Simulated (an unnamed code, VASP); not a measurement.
# One calculation of W2Se, two programs

```
CELL_PARAMETERS angstrom
2.98167 0.00000 0.00000
0.00000 2.98167 0.00000
0.00000 0.00000 5.91224
ATOMIC_POSITIONS crystal
W 0.50000 0.50000 0.70956
W 0.50000 0.50000 0.29044
Se 0.00000 0.00000 0.00000
```

Change from the starting cell: species swapped into the FeSi2 type (P4/mmm, No. 123).

Alike in both runs: functional PBE; k mesh 6 × 6 × 4; occupations gaussian, width 0.2 eV; no spin polarisation.

The unnamed code relaxed the structure, and its values are those at the end. VASP's run is a single point on that final structure, the one shown.

|  | VASP | unnamed code |
| --- | --- | --- |
| version | VASP 6.6.1 | unnamed code |
| potentials or method | VASP PAW PBE potentials, release 64 (W_sv, Se) | scalar-relativistic, plane waves, PAW |
| plane-wave cutoff (eV) | 500 | 420 |
| valence electrons in the cell | 34 | 44 |

```tsv
	VASP	unnamed code	unnamed code less VASP
gap on the k mesh at the Fermi level (eV)	none	none	-
pressure (GPa)	0.5	0.1	-0.45
rms of the force components (eV/Å)	0.038	0.023	-0.0154
```

A gap of «none» marks a metal or a gap that the smearing closes. With one functional, cell and mesh, what is left measures potentials, basis and numerics. VASP's potentials hold 34 valence electrons a cell and the unnamed code's 44, so a difference there can come from the potentials and not from the codes.

Neither program's run includes spin-orbit coupling.

Time and hardware:

- unnamed code: 21 s of wall time on 1 thread of an Intel Xeon at 2.7 GHz, started by `dft run input.yaml --threads 1 --pin off --max-ram 2560MiB --backend cpu --events-out ev --progress --plain --runs-dir out`.

Each time is that of a single run on a host shared with other jobs, which can slow it. The unnamed code's time covers its whole relaxation, of 6 steps. The unnamed code was a development build. These times show the scale of the cost.
